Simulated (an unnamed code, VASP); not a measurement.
## Two plane-wave programs on Ta2N

INCAR

```
SYSTEM = Ta2N
PREC = Accurate
ENCUT = 700
EDIFF = 1E-6
ISMEAR = 0
SIGMA = 0.15
LREAL = .False.
LASPH = .True.
NELM = 120
ALGO = Normal
ISIF = 2
LWAVE = .False.
LCHARG = .False.
GGA = CA
NBANDS = 56
GGA_COMPAT = .False.
```

Contents of KPOINTS:

```
regular mesh
0
Gamma
  9 9 8
  0 0 0
```

Contents of POSCAR:

```
Ta2N
1.0
    5.1945250684      0.0000000000      0.0000000000
   -2.5972625342      4.4985906699      0.0000000000
    0.0000000000      0.0000000000      4.9483045802
Ta N
6 3
Direct
    0.6430231761      0.6430231761      0.7526041962
    0.0000000000      0.3569768239      0.7526041962
    0.3569768239      0.0000000000      0.7526041962
    0.3569768239      0.3569768239      0.2473958038
    0.0000000000      0.6430231761      0.2473958038
    0.6430231761      0.0000000000      0.2473958038
    0.6666666667      0.3333333333      0.5000000000
    0.3333333333      0.6666666667      0.5000000000
    0.0000000000      0.0000000000      0.0000000000
```

Input for the unnamed code:

```yaml
crystal:
  lattice:
    - [5.1945250684, 0.0, 0.0]
    - [-2.5972625342, 4.4985906699, 0.0]
    - [0.0, 0.0, 4.9483045802]
  atoms:
    - { symbol: Ta, position: [0.6430231761, 0.6430231761, 0.7526041962] }
    - { symbol: Ta, position: [0.0, 0.3569768239, 0.7526041962] }
    - { symbol: Ta, position: [0.3569768239, 0.0, 0.7526041962] }
    - { symbol: Ta, position: [0.3569768239, 0.3569768239, 0.2473958038] }
    - { symbol: Ta, position: [0.0, 0.6430231761, 0.2473958038] }
    - { symbol: Ta, position: [0.6430231761, 0.0, 0.2473958038] }
    - { symbol: "N", position: [0.6666666667, 0.3333333333, 0.5] }
    - { symbol: "N", position: [0.3333333333, 0.6666666667, 0.5] }
    - { symbol: "N", position: [0.0, 0.0, 0.0] }
basis:
  ecutwfc: 520.0
kpoints:
  mp_grid: { grid: [9, 9, 8] }
hamiltonian:
  xc: lda
  pseudopotentials: { kind: paw, paw: { folder: soft_1 } }
scf:
  occupations: { method: gaussian, width: 0.15 }
output:
  forces: true
  stress: true
  eigenvalues: true
```

Alike in both runs: task single point; functional LDA; k mesh 9 × 9 × 8; occupations gaussian, width 0.15 eV; no spin polarisation.

|  | VASP | unnamed code |
| --- | --- | --- |
| version | VASP 6.6.1 | unnamed code |
| potentials or method | VASP PAW LDA potentials, release 64 (Ta_sv_GW, N) | scalar-relativistic, plane waves, PAW |
| plane-wave cutoff (eV) | 700 | 520 |
| valence electrons in the cell | 93 | 93 |

|  | VASP | unnamed code | unnamed code less VASP |
| --- | --- | --- | --- |
| gap on the k mesh at the Fermi level (eV) | none | none | - |
| pressure (GPa) | 5.0 | 4.1 | -0.93 |
| traceless stress, the component that is largest in VASP (GPa) | -3.15 | -3.19 | -0.036 |
| rms of the force components (eV/Å) | 1.598 | 1.584 | -0.0137 |

The unnamed code warns that its potentials were made for another functional, while VASP's fit it. LDA's correlation is that of Perdew and Zunger in VASP and of Perdew and Wang (1992) in the unnamed code. Atom by atom the forces differ by 0.017 eV/Å (rms over components). A gap of «none» marks a metal or a gap that the smearing closes.

Spin-orbit coupling is off throughout.

Time and hardware:

- unnamed code: 8.4 s of wall time on 4 threads of an AMD EPYC 7R43 (Zen 3), started by `dft run input.yaml --threads 4 --pin off --max-ram 8192MiB --backend cpu --events-out ev --progress --plain --runs-dir out`.

Each time is that of a single run on a shared host, so it is rough. A time includes anything else that the run computed. The unnamed code was a development build. These times show the scale of the cost.
